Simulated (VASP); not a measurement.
# GaSb in VASP: further runs

Runs on GaSb. Level: PBE+D3(BJ). Tasks: single point, relaxation of the atoms.

All numbers are computed with VASP 6.6.1; they aren't measurements. Logs are shortened: lines on timing, memory, paths and dates and some standing lists are left out, and cuts for length are marked.

## Step 1: The cell of the first run

The cell holds a slab with vacuum, 4 atoms: a = 4.349 Å, b = 4.349 Å, c = 18.910 Å, α = 90.00°, β = 90.00°, γ = 120.00°.

## Step 2: Single point, PBE+D3(BJ) (layers slid over each other, then relaxed in part)

Input file INCAR:

```
SYSTEM = GaSb
PREC     = Accurate       ! precision mode
ENCUT    = 400            ! plane-wave cutoff, eV
EDIFF    = 1E-6           ! SCF threshold, eV
ISMEAR   = 0              ! smearing method
SIGMA    = 0.05           ! smearing width, eV
LREAL    = .FALSE.        ! projectors in reciprocal space
LASPH    = .TRUE.         ! aspherical terms in the spheres
NELM     = 120            ! most SCF steps
ALGO     = Normal         ! electronic algorithm
ISIF     = 2              ! what is computed and relaxed
LWAVE    = .FALSE.        ! write WAVECAR
LCHARG   = .TRUE.         ! write CHGCAR
LDIPOL   = .TRUE.       
IDIPOL   = 3            
DIPOL    = 0.5 0.5 0.355
GGA      = PE             ! functional
IVDW     = 12             ! dispersion correction
LELF     = .TRUE.         ! ELF
LVHAR    = .TRUE.       
LVACPOTAV= .TRUE.       
NBANDS   = 26             ! bands
GGA_COMPAT= .FALSE.      
NELMDL   = -8
```

Input file KPOINTS:

```
Automatic mesh
0
G
  6 6 1
  0 0 0
```

Input file POSCAR:

```
GaSb
1.0
    4.3491655765      0.0000000000      0.0000000000
   -2.1745827882      3.7664878745      0.0000000000
    0.0000000000      0.0000000000     18.9102903910
Ga Sb
2 2
Direct
    0.3333333333      0.6666666667      0.2782917582
    0.6666666667      1.3333333333      0.4721651725
    0.6666666667      0.3333333333      0.2379656741
    1.0000000000      1.0000000000      0.4326989576
```

Potentials or basis: VASP PAW PBE potentials, release 64 (Ga_d, Sb).

Command:

```
$ cat potpaw_PBE.64/Ga_d/POTCAR potpaw_PBE.64/Sb/POTCAR > POTCAR
$ mpirun -np 1 vasp_std > vasp.out
```

OUTCAR:

```text
SYSTEM = GaSb
   PREC = Accurate
   ENCUT = 400
   EDIFF = 1E-6
   ISMEAR = 0
   LREAL = .FALSE.
   LASPH = .TRUE.
   NELM = 120
   ISIF = 2
   GGA = PE
   IVDW = 12
   NELMDL = -8
 IVDW          = 12

 ion  position               nearest neighbor table
   1  0.333  0.667  0.278-   3 2.62   3 2.62   3 2.62
   2  0.667  0.333  0.472-   4 2.62   4 2.62   4 2.62
   3  0.667  0.333  0.238-   1 2.62   1 2.62   1 2.62
   4  0.000  0.000  0.433-   2 2.62   2 2.62   2 2.62

  LATTYP: Found a hexagonal cell.
 ALAT       =     4.3491655765
 C/A-ratio  =     4.3480272384

  Lattice vectors:

 A1 = (   4.3491655765,   0.0000000000,   0.0000000000)
 A2 = (  -2.1745827882,   3.7664878745,   0.0000000000)
 A3 = (   0.0000000000,   0.0000000000,  18.9102903910)

Analysis of symmetry for initial positions (statically):
=====================================================================
 Subroutine PRICEL returns:
 Original cell was already a primitive cell.

 Routine SETGRP: Setting up the symmetry group for a
 hexagonal supercell.

 Subroutine GETGRP returns: Found  6 space group operations
 (whereof  6 operations were pure point group operations)
 out of a pool of 24 trial point group operations.

The static configuration has the point symmetry C_3v.

Analysis of symmetry for dynamics (positions and initial velocities):
=====================================================================
 Subroutine PRICEL returns:
 Original cell was already a primitive cell.

 Routine SETGRP: Setting up the symmetry group for a
 hexagonal supercell.

 Subroutine GETGRP returns: Found  6 space group operations
 (whereof  6 operations were pure point group operations)
 out of a pool of 24 trial point group operations.

The dynamic configuration has the point symmetry C_3v.

 Subroutine INISYM returns: Found  6 space group operations
 (whereof  6 operations are pure point group operations),
 and found     1 'primitive' translations

----------------------------------------------------------------------------------------

                                     Primitive cell

  volume of cell :     309.7710

  direct lattice vectors                    reciprocal lattice vectors
     4.349165576  0.000000000  0.000000000     0.229929163  0.132749664  0.000000000
    -2.174582788  3.766487875  0.000000000     0.000000000  0.265499328  0.000000000
     0.000000000  0.000000000 18.910290391     0.000000000  0.000000000  0.052881261

  length of vectors
     4.349165576  4.349165576 18.910290391     0.265499328  0.265499328  0.052881261

  position of ions in fractional coordinates (direct lattice)
     0.333333333  0.666666667  0.278291758
     0.666666667  0.333333333  0.472165172
     0.666666667  0.333333333  0.237965674
     0.000000000  0.000000000  0.432698958

  ion indices of the primitive-cell ions
   primitive index   ion index
                 1           1
                 2           2
                 3           3
                 4           4

----------------------------------------------------------------------------------------

 KPOINTS: Automatic mesh

Automatic generation of k-mesh.
 Grid dimensions read from file:
 generate k-points for:    6    6    1

 Generating k-lattice:

  Cartesian coordinates                     Fractional coordinates (reciprocal lattice)
     0.038321527  0.022124944  0.000000000     0.166666667  0.000000000  0.000000000
     0.000000000  0.044249888  0.000000000     0.000000000  0.166666667  0.000000000
     0.000000000  0.000000000  0.052881261     0.000000000  0.000000000  1.000000000

  Length of vectors
     0.044249888  0.044249888  0.052881261

  Shift w.r.t. Gamma in fractional coordinates (k-lattice)
     0.000000000  0.000000000  0.000000000

 Subroutine IBZKPT returns following result:
 ===========================================

 Found      7 irreducible k-points:

 Following reciprocal coordinates:
            Coordinates               Weight
  0.000000  0.000000  0.000000      1.000000
  0.166667 -0.000000  0.000000      6.000000
  0.333333  0.000000  0.000000      6.000000
  0.500000 -0.000000  0.000000      3.000000
  0.166667  0.166667  0.000000      6.000000
  0.333333  0.166667  0.000000     12.000000
  0.333333  0.333333  0.000000      2.000000
   k-points           NKPTS =      7   k-points in BZ     NKDIM =      7   number of bands    NBANDS=     26
   number of dos      NEDOS =    301   number of ions     NIONS =      4
   total plane-waves  NPLWV =  98784
   dimension x,y,z NGX =    28 NGY =   28 NGZ =  126
   dimension x,y,z NGXF=    56 NGYF=   56 NGZF=  252
   ions per type =               2   2
   NGX,Y,Z   is equivalent  to a cutoff of  10.70, 10.70, 11.08 a.u.
   NGXF,Y,Z  is equivalent  to a cutoff of  21.41, 21.41, 22.15 a.u.
 SYSTEM =  GaSb
   PREC   = accura    normal or accurate (medium, high low for compatibility)
   ISTART =      0    job   : 0-new  1-cont  2-samecut
[... 35 lines left out ...]
   IVDW    =    12    specifies the selected vdW correction
   LEPSILON=     F    determine dielectric tensor
   LRPA    =     F    only Hartree local field effects (RPA)
 non-spin polarized calculation
 Gauss-broadening in eV      SIGMA  =   0.05
  energy-cutoff  :      400.00
  volume of cell :      309.77
 maximum number of plane-waves:      5661
   NGX = 15   NGY = 15   NGZ = 61

 number of electron      35.9999961 magnetization

 dipolmoment           0.000000      0.000000     -0.066415 electrons x Angstroem

 Free energy of the ion-electron system (eV)
  ---------------------------------------------------
  ext. energy  EPLUGINS =         0.00000000
  ---------------------------------------------------
  free energy    TOTEN  =       -13.16577442 eV

  energy without entropy =      -13.16577442  energy(sigma->0) =      -13.16577442

 E-fermi :  -1.1098     XC(G=0):  -4.1195

 val. band max:       -1.3611991199   @ k =   0.0000   0.0000   0.0000
 cond. band min:      -0.8662934305   @ k =   0.5000  -0.0000   0.0000
 fundamental gap:      0.4949056895
 Fermi energy:        -1.1097756971

 k-point     1 :       0.0000    0.0000    0.0000
  band No.  band energies     occupation
      1     -16.2193      2.00000
      2     -16.1669      2.00000
      3     -16.1669      2.00000
      4     -16.0977      2.00000
      5     -16.0977      2.00000
      6     -15.9440      2.00000
[... 18 lines left out ...]
     25       3.0155      0.00000
     26       3.0155      0.00000

 k-point     2 :       0.1667   -0.0000    0.0000
  band No.  band energies     occupation
      1     -16.2151      2.00000
      2     -16.1710      2.00000
      3     -16.1672      2.00000
      4     -16.1002      2.00000
      5     -16.0935      2.00000
      6     -15.9400      2.00000
[... 18 lines left out ...]
     25       3.2406      0.00000
     26       3.4170      0.00000

 k-point     3 :       0.3333    0.0000    0.0000
  band No.  band energies     occupation
      1     -16.2064      2.00000
      2     -16.1794      2.00000
      3     -16.1678      2.00000
      4     -16.1053      2.00000
      5     -16.0850      2.00000
      6     -15.9319      2.00000
[... 18 lines left out ...]
     25       4.2742      0.00000
     26       4.6382      0.00000

 k-point     4 :       0.5000   -0.0000    0.0000
  band No.  band energies     occupation
      1     -16.2015      2.00000
      2     -16.1842      2.00000
      3     -16.1682      2.00000
      4     -16.1078      2.00000
      5     -16.0807      2.00000
      6     -15.9275      2.00000
[... 18 lines left out ...]
     25       4.7994      0.00000
     26       5.0735      0.00000

 k-point     5 :       0.1667    0.1667    0.0000
  band No.  band energies     occupation
      1     -16.2085      2.00000
      2     -16.1769      2.00000
      3     -16.1681      2.00000
      4     -16.1035      2.00000
      5     -16.0877      2.00000
      6     -15.9337      2.00000
[... 18 lines left out ...]
     25       3.6008      0.00000
     26       4.2024      0.00000

 k-point     6 :       0.3333    0.1667    0.0000
  band No.  band energies     occupation
      1     -16.2003      2.00000
      2     -16.1841      2.00000
      3     -16.1692      2.00000
      4     -16.1067      2.00000
      5     -16.0821      2.00000
      6     -15.9260      2.00000
[... 18 lines left out ...]
     25       4.6592      0.00000
     26       5.0848      0.00000

 k-point     7 :       0.3333    0.3333    0.0000
  band No.  band energies     occupation
      1     -16.1938      2.00000
      2     -16.1891      2.00000
      3     -16.1705      2.00000
      4     -16.1069      2.00000
      5     -16.0815      2.00000
      6     -15.9189      2.00000
[... 18 lines left out ...]
     25       4.9095      0.00000
     26       5.0564      0.00000

------------------------ aborting loop because EDIFF is reached ----------------------------------------

 Edisp (eV)   -0.88154

 E8    (eV) :    -0.4314

  FORCE on cell =-STRESS in cart. coord.  units (eV):
  Direction    XX          YY          ZZ          XY          YZ          ZX
  --------------------------------------------------------------------------------------
  -------------------------------------------------------------------------------------
  Total      -0.40718    -0.40718    -0.10966    -0.00000     0.00000     0.00000
  in kB      -2.10599    -2.10599    -0.56716    -0.00000     0.00000     0.00000
  external pressure =       -1.59 kB  Pullay stress =        0.00 kB

 VOLUME and BASIS-vectors are now :
 -----------------------------------------------------------------------------
  energy-cutoff  :      400.00
  volume of cell :      309.77
      direct lattice vectors                 reciprocal lattice vectors
     4.349165576  0.000000000  0.000000000     0.229929163  0.132749664  0.000000000
    -2.174582788  3.766487875  0.000000000     0.000000000  0.265499328  0.000000000
     0.000000000  0.000000000 18.910290391     0.000000000  0.000000000  0.052881261

 POSITION                                       TOTAL-FORCE (eV/Angst)
 -----------------------------------------------------------------------------------
     -0.00000      2.51099      5.26258        -0.000000      0.000000      0.015409
      2.17458      1.25550      8.92878         0.000000     -0.000000      0.014410
      2.17458      1.25550      4.50000        -0.000000      0.000000     -0.013066
      0.00000      0.00000      8.18246         0.000000     -0.000000     -0.016753
 -----------------------------------------------------------------------------------
    total drift:                                0.000000     -0.000001     -0.000427

  FREE ENERGIE OF THE ION-ELECTRON SYSTEM (eV)
  ---------------------------------------------------
  free  energy   TOTEN  =       -14.0473154046 eV

  energy  without entropy=      -14.0473154046  energy(sigma->0) =      -14.04731540

 vacuum level on the upper side and lower side of the slab         3.016         3.749
```

Wall time 70 s (1 thread of Intel Xeon 8481C, shared host); peak memory 0.3 GiB.

What came out:

| Property | Result |
| --- | --- |
| Free energy | -14.0473 eV |
| Largest force | 0.017 eV/Å |
| Band gap on the k mesh | 0.49 eV (least direct gap 0.67 eV) |
| Dispersion energy per atom | -0.220 eV |

Forces on the atoms (eV/Å):
```
Ga   0.000  0.000  0.015
Ga   0.000  0.000  0.014
Sb   0.000  0.000 -0.013
Sb   0.000  0.000 -0.017
```

Levels at points of the mesh, in eV from the valence-band top:
```
           k point  band 15  band 16  band 17  band 18  band 19  band 20  band 21  band 22
(0.00, 0.00, 0.00)    -0.29    -0.29     0.00     0.00     0.67     1.08     2.60     3.62
(0.50, 0.00, 0.00)    -1.75    -1.43    -1.20    -0.50     0.49     1.33     2.19     3.02
```

Caveat: the cell differs from its parent crystal (layers slid over each other, then relaxed in part); semilocal functionals underestimate gaps, and a narrow one can read as zero; spin-orbit coupling is left out, which moves the levels of the heavy elements.

## Step 3: Relaxation of the atoms, PBE+D3(BJ) (layers slid over each other)

Input file INCAR:

```
SYSTEM = GaSb
PREC     = Accurate       ! precision mode
ENCUT    = 450            ! plane-wave cutoff, eV
EDIFF    = 1E-7           ! SCF threshold, eV
ISMEAR   = 0              ! smearing method
SIGMA    = 0.05           ! smearing width, eV
LREAL    = .False.        ! projectors in reciprocal space
LASPH    = .True.         ! aspherical terms in the spheres
NELM     = 120            ! most SCF steps
ALGO     = Normal         ! electronic algorithm
ISIF     = 2              ! what is computed and relaxed
LWAVE    = .False.        ! write WAVECAR
LCHARG   = .False.        ! write CHGCAR
LDIPOL   = .True.       
IDIPOL   = 3            
DIPOL    = 0.5 0.5 0.349
GGA      = PE             ! functional
IVDW     = 12             ! dispersion correction
IBRION   = 2              ! ionic algorithm
NSW      = 40             ! ionic steps
EDIFFG   = -0.003         ! ionic threshold
GGA_COMPAT= .False.      
NELMIN   = 4            
NELMDL   = -8
```

Input file KPOINTS:

```
regular mesh
0
Gamma
  6 6 1
  0 0 0
```

Input file POSCAR:

```
GaSb
1.0
    4.3491655765      0.0000000000      0.0000000000
   -2.1745827882      3.7664878745      0.0000000000
    0.0000000000      0.0000000000     18.9102903910
Ga Sb
2 2
Selective dynamics
Direct
    0.3333333333      0.6666666667      0.2950228320  F F T
    0.3333333333      1.6666666667      0.4648275194  F F T
    0.6666666667      0.3333333333      0.2379656741  F F F
    0.6666666667      1.3333333333      0.3988210851  F F T
```

Potentials or basis: VASP PAW PBE potentials, release 64 (Ga_d, Sb).

Command:

```
$ cat potpaw_PBE.64/Ga_d/POTCAR potpaw_PBE.64/Sb/POTCAR > POTCAR
$ mpirun -np 1 vasp_std > vasp.out
```

Run time: 7.7 min. Hardware: 1 thread of Oxide Virtual Turin-like, shared host; peak memory 0.34 GiB.

Results (log left out):

```
Free energy                : -14.1145 eV
Energy gained by relaxing  : 2.2 meV/atom
Ionic steps                : 10
Band gap on the k mesh     : zero (bands 18 and 19 overlap by 0.69 eV)
Dispersion energy per atom : -0.232 eV
```

Step by step:
| step | energy change (eV) | largest force on free atoms (eV/Å) | pressure (GPa) |
| --- | --- | --- | --- |
| 1 | 0.0000 | 0.1545 | -0.27 |
| 2 | -0.0018 | 0.1369 | -0.30 |
| 3 | -0.0058 | 0.0827 | -0.36 |
| 4 | -0.0080 | 0.0666 | -0.49 |
| 5 | -0.0082 | 0.0649 | -0.46 |
| 6 | -0.0087 | 0.0392 | -0.48 |
| 7 | -0.0089 | 0.0072 | -0.50 |
| 8 | -0.0089 | 0.0063 | -0.51 |
| 9 | -0.0089 | 0.0049 | -0.51 |
| 10 | -0.0089 | 0.0018 | -0.51 |

Final structure:
```xyz
4
Lattice="4.3492 0.0000 0.0000 -2.1746 3.7665 0.0000 0.0000 0.0000 18.9103" Properties=species:S:1:pos:R:3 pbc="T T T"
Ga    0.0000    2.5110    5.6224
Ga    0.0000    2.5110    8.8419
Sb    2.1746    1.2555    4.5000
Sb    2.1746    1.2555    7.6071
```

Levels at points of the mesh, in eV from the Fermi level:
```
           k point  band 14  band 15  band 16  band 17  band 18  band 19  band 20  band 21  band 22
(0.00, 0.00, 0.00)    -2.60    -1.05    -1.05    -0.21     0.37     0.37     0.99     2.15     3.00
(0.50, 0.00, 0.00)    -5.27    -3.00    -2.35    -1.10    -0.80    -0.32     1.26     2.26     2.59
```

Caveat: the cell differs from its parent crystal (layers slid over each other); spin-orbit coupling is left out, which moves the levels of the heavy elements.

## Step 4: Relaxation of the atoms, PBE+D3(BJ) (layers slid over each other)

Input file INCAR:

```
SYSTEM = GaSb
PREC = Accurate
ENCUT = 450
EDIFF = 1E-7
ISMEAR = 0
SIGMA = 0.05
LREAL = .FALSE.
LASPH = .TRUE.
NELM = 120
ALGO = Normal
ISIF = 2
LWAVE = .FALSE.
LCHARG = .FALSE.
LDIPOL = .TRUE.
IDIPOL = 3
DIPOL = 0.5 0.5 0.355
GGA = PE
IVDW = 12
IBRION = 2
NSW = 40
EDIFFG = -0.003
GGA_COMPAT = .FALSE.
NELMIN = 4
NELMDL = -8
```

Input file KPOINTS:

```
Automatic mesh
0
G
  6 6 1
  0 0 0
```

Input file POSCAR:

```
GaSb
1.0
    4.3491655765      0.0000000000      0.0000000000
   -2.1745827882      3.7664878745      0.0000000000
    0.0000000000      0.0000000000     18.9102903910
Ga Sb
2 2
Selective dynamics
Direct
    0.3333333333      0.6666666667      0.2788893915  F F T
    0.6666666667      1.3333333333      0.4718982695  F F T
    0.6666666667      0.3333333333      0.2379656741  F F F
    1.0000000000      1.0000000000      0.4321213213  F F T
```

Command:

```
$ cat potpaw_PBE.64/Ga_d/POTCAR potpaw_PBE.64/Sb/POTCAR > POTCAR
$ mpirun -np 1 vasp_std > vasp.out
```

It took 4.1 min on 1 thread of Oxide Virtual Turin-like, shared host; peak memory 0.34 GiB.

Results (log left out):

| Property | Result |
| --- | --- |
| Free energy | -14.0486 eV |
| Energy gained by relaxing | 0.0 meV/atom |
| Ionic steps | 8 |
| Band gap on the k mesh | 0.48 eV (least direct gap 0.67 eV) |
| Dispersion energy per atom | -0.221 eV |

Final structure:
```
Ga Sb
1.0
     4.34917    0.00000    0.00000
    -2.17458    3.76649    0.00000
     0.00000    0.00000   18.91029
Ga Sb
2 2
Direct
  0.33333 0.66667 0.27863
  0.66667 0.33333 0.47196
  0.66667 0.33333 0.23797
  0.00000 0.00000 0.43210
```

Levels at points of the mesh, in eV from the valence-band top:
| k point | band 16 | band 17 | band 18 | band 19 | band 20 | band 21 |
| --- | --- | --- | --- | --- | --- | --- |
| (0.00, 0.00, 0.00) | -0.29 | 0.00 | 0.00 | 0.67 | 1.09 | 2.58 |
| (0.50, 0.00, 0.00) | -1.45 | -1.20 | -0.51 | 0.48 | 1.32 | 2.20 |

Caveat: the cell differs from its parent crystal (layers slid over each other); semilocal functionals underestimate gaps, and a narrow one can read as zero; spin-orbit coupling is left out, which moves the levels of the heavy elements.

## Step 5: Overview

```tsv
task	cell	cutoff (eV)	atoms held fixed (from 0)	gap on the mesh (eV)
single point	a = 4.349, b = 4.349, c = 18.910 Å, angles 90.0, 90.0, 120.0°, 4 atoms, atomic positions A	400	-	0.49
relaxation of the atoms	atoms relaxed from a = 4.349, b = 4.349, c = 18.910 Å, angles 90.0, 90.0, 120.0°, 4 atoms, atomic positions B	450	[2]	none
relaxation of the atoms	atoms relaxed from a = 4.349, b = 4.349, c = 18.910 Å, angles 90.0, 90.0, 120.0°, 4 atoms, atomic positions C	450	[2]	0.48
```

Alike in all rows: level PBE+D3(BJ); potentials or basis VASP PAW PBE potentials, release 64 (Ga_d, Sb); no spin polarisation; k mesh 6 × 6 × 1; smearing gaussian 0.05 eV.

Caveats: spin-orbit coupling is left out, which moves the levels of the heavy elements; semilocal functionals underestimate gaps, and a narrow one can read as zero (at least some runs).

Total energies depend on the potentials used, so only differences within one code and one set of settings carry meaning.

The gap in the log of VASP goes by the Fermi energy; the results here count the filled bands.